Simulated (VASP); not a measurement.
Input of a VASP 6.6.1 run:

File POSCAR:

```
SiGe
1.0
    3.8262900910      0.0000000000      0.0000000000
   -1.9131450455      3.3136644211      0.0000000000
    0.0000000000      0.0000000000      6.5311238216
Si Ge
2 2
Direct
    0.6666666667      0.3333333333      0.8736556936
    0.3333333333      0.6666666667      0.3736556936
    0.6666666667      0.3333333333      0.5013433064
    0.3333333333      0.6666666667      0.0013433064
```

INCAR.step1

```
PREC = Accurate
ENCUT = 520
ISMEAR = 0
SIGMA = 0.02
LREAL = F
LASPH = T
NELM = 100
NBANDS = 26
GGA = PE
ALGO = Normal
EDIFF = 1E-4
LWAVE = T
LCHARG = F
```

The input INCAR.step2:

```
PREC = Accurate
ENCUT = 520
EDIFF = 1E-7
ISMEAR = 0
SIGMA = 0.02
LREAL = F
LASPH = T
NELM = 100
ALGO = Normal
ISIF = 2
LWAVE = F
LCHARG = F
METAGGA = R2SCAN
LMIXTAU = T
NBANDS = 26
ISTART = 1
```

File KPOINTS:

```
regular mesh
0
Gamma
  12 12 4
```

Potentials or basis: VASP PAW PBE potentials, release 64 (Si, Ge_d).

The run is started by

```sh
$ cat potpaw_PBE.64/Si/POTCAR potpaw_PBE.64/Ge_d/POTCAR > POTCAR
$ cp INCAR.step1 INCAR
$ mpirun -np 1 vasp_std > vasp.out
$ cp INCAR.step2 INCAR
$ mpirun -np 1 vasp_std > vasp.out
```

Problem. What does it give for the pressure?

Solution. 2.6 GPa.

Problem. Estimate the largest force.

Solution. 0.198 eV/Å.

Problem. What does it give for the band gap on the k mesh?

Solution. 0.72 eV (least direct gap 1.22 eV).

Forces in eV/Å, atoms in the order of the input:
```
Si   0.000  0.000 -0.198
Si   0.000  0.000 -0.198
Ge   0.000  0.000  0.198
Ge   0.000  0.000  0.198
```

Caveat: the cell differs from its parent crystal (biaxial strain in the a-b plane: -2.0 %); the stress differs along the axes, from -2 to 5 GPa; semilocal functionals underestimate gaps, and a narrow one can read as zero; the PAW data sets were made with another functional, which shifts forces and pressure a little. A k mesh can miss the band edges.

Time and hardware: the r2SCAN single point behind this (4 atoms in its input) took 4.6 min (wall time) on one MPI rank of Intel Xeon Platinum 8488C (Sapphire Rapids). The host was shared with other jobs.
